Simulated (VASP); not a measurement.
# TiC8 in VASP: single point with PBE+D3(BJ)

Aim: the single point of TiC8 with PBE+D3(BJ).

Everything below comes from runs of VASP 6.6.1. Logs are shortened: lines on timing, memory, paths and dates and some standing lists are left out, and cuts for length are marked.

## Step 1: The cell of the first run

The cell holds a slab with vacuum, 9 atoms: a = 4.931 Å, b = 4.931 Å, c = 15.500 Å, α = 90.00°, β = 90.00°, γ = 120.00°.

## Step 2: Single point, PBE+D3(BJ), collinear spin

Contents of INCAR:

```
SYSTEM = TiC8
  PREC = Accurate
  ENCUT = 520
  EDIFF = 1E-6
  ISMEAR = 0
  SIGMA = 0.1
  LREAL = .FALSE.
  LASPH = .TRUE.
  NELM = 200
  ALGO = Normal
  ISIF = 2
  LWAVE = .FALSE.
  LCHARG = .FALSE.
  ISPIN = 2
  MAGMOM = 0 0 0 0 0 0 0 0 2
  LORBIT = 11
  LMAXMIX = 4
  LDIPOL = .TRUE.
  IDIPOL = 3
  DIPOL = 0.5 0.5 0.272
  GGA = PE
  IVDW = 12
  NBANDS = 36
  GGA_COMPAT = .FALSE.
  NELMDL = -8
```

Contents of KPOINTS:

```
Automatic mesh
0
G
  6 6 1
  0 0 0
```

Contents of POSCAR:

```
TiC8
1.0
    4.9314011428      0.0000000001      0.0000000000
   -2.4657005715      4.2707186659      0.0000000000
    0.0000000000      0.0000000000     15.5000000000
C Ti
8 1
Direct
    0.1666666667      0.3333333333      0.2580645161
    0.1666666667      0.8333333333      0.2580645161
    0.6666666667      0.3333333333      0.2580645161
    0.6666666666      0.8333333333      0.2580645161
    0.3333333333      0.1666666667      0.2580645161
    0.3333333334      0.6666666667      0.2580645161
    0.8333333333      0.1666666667      0.2580645161
    0.8333333333      0.6666666667      0.2580645161
    0.4166666667      0.5000000000      0.3801274212
```

Potentials or basis: VASP PAW PBE potentials, release 64 (C, Ti_sv).

The run is started by

```
> cat potpaw_PBE.64/C/POTCAR potpaw_PBE.64/Ti_sv/POTCAR > POTCAR
> mpirun -np 1 vasp_std > vasp.out
```

OUTCAR:

```text
SYSTEM = TiC8
   PREC = Accurate
   ENCUT = 520
   EDIFF = 1E-6
   ISMEAR = 0
   LREAL = .FALSE.
   LASPH = .TRUE.
   NELM = 200
   ISIF = 2
   ISPIN = 2
   LORBIT = 11
   GGA = PE
   IVDW = 12
   NELMDL = -8
 IVDW          = 12

 ion  position               nearest neighbor table
   1  0.167  0.333  0.258-   5 1.42   7 1.42   6 1.42   9 2.18
   2  0.167  0.833  0.258-   6 1.42   8 1.42   5 1.42
   3  0.667  0.333  0.258-   7 1.42   5 1.42   8 1.42
   4  0.667  0.833  0.258-   6 1.42   8 1.42   7 1.42   9 2.40
   5  0.333  0.167  0.258-   1 1.42   3 1.42   2 1.42   9 2.40
   6  0.333  0.667  0.258-   4 1.42   2 1.42   1 1.42   9 2.18
   7  0.833  0.167  0.258-   3 1.42   1 1.42   4 1.42
   8  0.833  0.667  0.258-   4 1.42   2 1.42   3 1.42
   9  0.417  0.500  0.380-   1 2.18   6 2.18   4 2.40   5 2.40

  LATTYP: Found a hexagonal cell.
 ALAT       =     4.9314011428
 C/A-ratio  =     3.1431229282

  Lattice vectors:

 A1 = (   4.9314011428,   0.0000000001,   0.0000000000)
 A2 = (  -2.4657005715,   4.2707186659,   0.0000000000)
 A3 = (   0.0000000000,   0.0000000000,  15.5000000000)

Analysis of symmetry for initial positions (statically):
=====================================================================
 Subroutine PRICEL returns:
 Original cell was already a primitive cell.

 Routine SETGRP: Setting up the symmetry group for a
 hexagonal supercell.

 Subroutine GETGRP returns: Found  2 space group operations
 (whereof  1 operations were pure point group operations)
 out of a pool of 24 trial point group operations.

The static configuration has the point symmetry C_1 .
 The point group associated with its full space group is C_1h.

Analysis of symmetry for dynamics (positions and initial velocities):
=====================================================================
 Subroutine PRICEL returns:
 Original cell was already a primitive cell.

 Routine SETGRP: Setting up the symmetry group for a
 hexagonal supercell.

 Subroutine GETGRP returns: Found  2 space group operations
 (whereof  1 operations were pure point group operations)
 out of a pool of 24 trial point group operations.

The dynamic configuration has the point symmetry C_1 .
 The point group associated with its full space group is C_1h.

Analysis of structural, dynamic, and magnetic symmetry:
[... 161 lines left out ...]
  free energy    TOTEN  =       -77.99988463 eV

  energy without entropy =      -77.97996878  energy(sigma->0) =      -77.98992671

 E-fermi :  -0.8724     XC(G=0):  -3.8064

 val. band max:       -0.8937961451   @ k =   0.1667   0.1667   0.0000
 cond. band min:      -0.8628253858   @ k =   0.3333   0.1667   0.0000
 fundamental gap:      0.0309707592
 Fermi energy:        -0.8723675816

 spin component 1

 k-point     1 :       0.0000    0.0000    0.0000
  band No.  band energies     occupation
      1     -58.6543      1.00000
      2     -35.1175      1.00000
      3     -34.9836      1.00000
      4     -34.9613      1.00000
      5     -21.1985      1.00000
      6     -16.0834      1.00000
[... 470 lines left out ...]
     33       4.6870      0.00000
     34       4.8901      0.00000
 Fermi energy:        -0.8723675816

 spin component 2

 k-point     1 :       0.0000    0.0000    0.0000
  band No.  band energies     occupation
      1     -57.3031      1.00000
      2     -33.7395      1.00000
      3     -33.6759      1.00000
      4     -33.5920      1.00000
      5     -21.1786      1.00000
      6     -16.0698      1.00000
[... 470 lines left out ...]
     33       4.9390      0.00000
     34       5.0268      0.00000
 [bands above 34 left out]

------------------------ aborting loop because EDIFF is reached ----------------------------------------

 vacuum level on the upper side and lower side of the slab       (xc-potential included)        -0.613        -0.181

 Edisp (eV)   -0.94390

 E8    (eV) :    -0.3360

  FORCE on cell =-STRESS in cart. coord.  units (eV):
  Direction    XX          YY          ZZ          XY          YZ          ZX
  --------------------------------------------------------------------------------------
  -------------------------------------------------------------------------------------
  Total       2.93758     2.81526     0.06046    -0.00000     0.00000     1.74290
  in kB      14.41774    13.81738     0.29672    -0.00000     0.00000     8.55423
  external pressure =        9.51 kB  Pullay stress =        0.00 kB

 VOLUME and BASIS-vectors are now :
 -----------------------------------------------------------------------------
  energy-cutoff  :      520.00
  volume of cell :      326.44
      direct lattice vectors                 reciprocal lattice vectors
     4.931401143  0.000000000  0.000000000     0.202782124  0.117076314  0.000000000
    -2.465700572  4.270718666  0.000000000    -0.000000000  0.234152628  0.000000000
     0.000000000  0.000000000 15.500000000     0.000000000  0.000000000  0.064516129

 POSITION                                       TOTAL-FORCE (eV/Angst)
 -----------------------------------------------------------------------------------
      0.00000      1.42357      4.00000        -0.551757     -0.416563     -0.613689
     -1.23285      3.55893      4.00000        -0.295067      0.012806      0.459166
      2.46570      1.42357      4.00000         0.280888     -0.139921      0.071598
      1.23285      3.55893      4.00000         0.105422      0.371006      0.050367
      1.23285      0.71179      4.00000         0.105422     -0.371006      0.050367
      0.00000      2.84715      4.00000        -0.551757      0.416563     -0.613689
      3.69855      0.71179      4.00000        -0.295067     -0.012806      0.459166
      2.46570      2.84715      4.00000         0.280888      0.139921      0.071598
      0.82190      2.13536      5.89198         0.921029      0.000000      0.065116
 -----------------------------------------------------------------------------------
    total drift:                               -0.000123     -0.000001     -0.000507

  FREE ENERGIE OF THE ION-ELECTRON SYSTEM (eV)
  ---------------------------------------------------
  free  energy   TOTEN  =       -78.9437854659 eV

  energy  without entropy=      -78.9238696164  energy(sigma->0) =      -78.93382754

 vacuum level on the upper side and lower side of the slab         2.038         2.517

 total charge

# of ion       s       p       d       tot
------------------------------------------
    1        0.858   1.831   0.000   2.689
    2        0.862   1.782   0.000   2.644
    3        0.859   1.798   0.000   2.657
    4        0.858   1.808   0.000   2.666
    5        0.858   1.808   0.000   2.666
    6        0.858   1.831   0.000   2.689
    7        0.862   1.782   0.000   2.644
    8        0.859   1.798   0.000   2.657
    9        2.123   6.016   2.119  10.259
--------------------------------------------------
tot          8.996  20.456   2.119  31.571

 magnetization (x)

# of ion       s       p       d       tot
------------------------------------------
    1       -0.000  -0.003   0.000  -0.004
    2        0.002   0.008   0.000   0.011
    3        0.000  -0.002   0.000  -0.001
    4        0.000  -0.002   0.000  -0.002
    5        0.000  -0.002   0.000  -0.002
    6       -0.000  -0.003   0.000  -0.004
    7        0.002   0.008   0.000   0.011
    8        0.000  -0.002   0.000  -0.001
    9        0.043   0.013   1.376   1.432
--------------------------------------------------
tot          0.047   0.017   1.376   1.440
```

OSZICAR:

```text
N       E                     dE             d eps       ncg     rms          rms(c)
DAV:   1     0.378726630735E+03    0.37873E+03   -0.18709E+04  2080   0.982E+02
DAV:   2    -0.328154427962E+02   -0.41154E+03   -0.39247E+03  2548   0.268E+02
DAV:   3    -0.888591937592E+02   -0.56044E+02   -0.55069E+02  2844   0.981E+01
[... 27 lines left out ...]
DAV:  31    -0.779998780178E+02   -0.19880E-05   -0.89049E-06  1660   0.851E-03    0.922E-04
DAV:  32    -0.779998810102E+02   -0.29924E-05   -0.39651E-06  1624   0.545E-03    0.599E-04
DAV:  33    -0.779998826747E+02   -0.16645E-05   -0.29034E-06  1608   0.456E-03    0.436E-04
DAV:  34    -0.779998841824E+02   -0.15078E-05   -0.10262E-06  1612   0.266E-03    0.236E-04
DAV:  35    -0.779998846304E+02   -0.44795E-06   -0.30902E-07  1620   0.148E-03
   1 F= -.78943785E+02 E0= -.78933828E+02  d E =-.199158E-01  mag=     2.1263
```

stdout:

```text
POSCAR found type information on POSCAR C Ti
 POSCAR found :  2 types and       9 ions
 scaLAPACK will be used
 LDA part: xc-table for (Slater+PW92), standard interpolation
 POSCAR, INCAR and KPOINTS ok, starting setup
 FFT: planning ... GRIDC
 FFT: planning ... GRID_SOFT
 FFT: planning ... GRID
 WAVECAR not read
 entering main loop
```

Run time: 22 min. Hardware: 1 thread of Intel Xeon 8259CL, shared host; peak memory 0.72 GiB.

What came out:

- Free energy: -78.9438 eV
- Largest force: 0.924 eV/Å
- Net moment: 2.13 μB per cell
- Site moments: C -0.00, +0.01 (each value once); Ti +1.43 μB
- Valence electrons inside the program's atomic spheres: C 2.69, 2.64, 2.66, 2.67 (each value once); Ti 10.26
- Dispersion energy per atom: -0.105 eV

Forces in eV/Å, atoms in the order of the input:
```
C   -0.552 -0.417 -0.614
C   -0.295  0.013  0.459
C    0.281 -0.140  0.072
C    0.105  0.371  0.050
C    0.105 -0.371  0.050
C   -0.552  0.417 -0.614
C   -0.295 -0.013  0.459
C    0.281  0.140  0.072
Ti   0.921  0.000  0.065
```

Levels at points of the mesh, in eV from the Fermi level:
Spin up:
```
           k point  band 19  band 20  band 21  band 22  band 23  band 24  band 25  band 26  band 27  band 28
(0.00, 0.00, 0.00)    -3.72    -3.15    -1.26    -0.90    -0.86    -0.63     0.95     1.11     1.17     1.98
(0.50, 0.00, 0.00)    -4.17    -3.78    -0.40    -0.31    -0.23     0.08     0.78     1.05     1.62     2.64
(0.00, 0.50, 0.00)    -4.17    -3.74    -0.50    -0.27    -0.13    -0.03     0.71     1.14     1.56     2.66
```
Spin down:
| k point | band 19 | band 20 | band 21 | band 22 | band 23 | band 24 |
| --- | --- | --- | --- | --- | --- | --- |
| (0.00, 0.00, 0.00) | -3.69 | -3.10 | -0.35 | -0.25 | -0.21 | 0.38 |
| (0.50, 0.00, 0.00) | -4.08 | -3.69 | 0.43 | 0.60 | 1.05 | 1.56 |
| (0.00, 0.50, 0.00) | -4.08 | -3.66 | 0.35 | 0.56 | 1.01 | 1.74 |
